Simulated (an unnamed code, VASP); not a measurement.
# One calculation of Ir, two programs

Contents of INCAR:

```
ALGO = Normal ; EDIFF = 1E-6
ENCUT = 560 ; GGA = PS
GGA_COMPAT = F ; ISIF = 2
ISMEAR = -1 ; IVDW = 12
LASPH = T ; LCHARG = T
LMAXMIX = 4 ; LORBIT = 11
LORBMOM = T ; LREAL = F
LSORBIT = T ; LVHAR = T
LWAVE = F ; MAGMOM = 0.424 0.424 0
NBANDS = 28 ; NELM = 200
PREC = Accurate ; SIGMA = 0.01
```

Contents of KPOINTS:

```
k-points
0
Gamma
  12 12 12
```

Contents of POSCAR:

```
Ir
1.0
    0.0000000000      1.9156000000      1.9156000000
    1.9156000000      0.0000000000      1.9156000000
    1.9156000000      1.9156000000      0.0000000000
Ir
1
Direct
    0.0000000000      0.0000000000      0.0000000000
```

The input input.yaml:

```yaml
crystal:
  lattice:
    - [0.0, 1.9156, 1.9156]
    - [1.9156, 0.0, 1.9156]
    - [1.9156, 1.9156, 0.0]
  atoms:
    - { symbol: Ir, position: [0.0, 0.0, 0.0], spin: 0.6, spin_axis: [0.424, 0.424, 0.0] }
hamiltonian:
  xc: pbesol
  pseudopotentials: { kind: paw_fr }
  dispersion: d3bj
magnetization:
  noncollinear: true
  spin_orbit: true
kpoints:
  mp_grid: { grid: [12, 12, 12] }
scf:
  occupations: { method: fermi_dirac, width: 0.01 }
output:
  forces: true
  stress: true
  eigenvalues: true
  write_density: true
  write_potential: true
  elf: true
  volumetric_format: npy
```

Alike in both runs: functional PBEsol; dispersion D3(BJ); k mesh 12 × 12 × 12; occupations fermi-dirac, width 0.01 eV; non-collinear spin, spin-orbit coupling.

|  | VASP | unnamed code |
| --- | --- | --- |
| version | VASP 6.6.1 | unnamed code |
| potentials or method | VASP PAW PBE potentials, release 64 (Ir_sv_GW) | unnamed-code PAW |
| plane-wave cutoff (eV) | 560 | 420 |
| valence electrons in the cell | 17 | 17 |
| task | single point | electrostatic potential |

VASP gave:

```
pressure (GPa)           : -9.0
net moment per atom (μB) : 0.00
```

Task: Which values does the unnamed code return?

Result: Pressure (GPa): -8.4; net moment per atom (μB): 0.00.

VASP's potentials were made for PBE, not for PBEsol.

Cost of the runs:

|  | VASP | unnamed code |
| --- | --- | --- |
| wall time | not given | 37 s |
| run on | 1 core | 1 thread |
| processor | AMD EPYC 7R13 (Zen 3) | Arm Neoverse V2 |
| launch command | `mpirun -np 1 vasp_ncl > vasp.out` | `dft run input.yaml --threads 1 --pin off --max-ram 2560MiB --backend cpu --events-out ev --progress --plain --runs-dir out` |

Each run was timed once on a shared host, so it is rough. A run may also have computed things that aren't shown. The unnamed code was a development build.
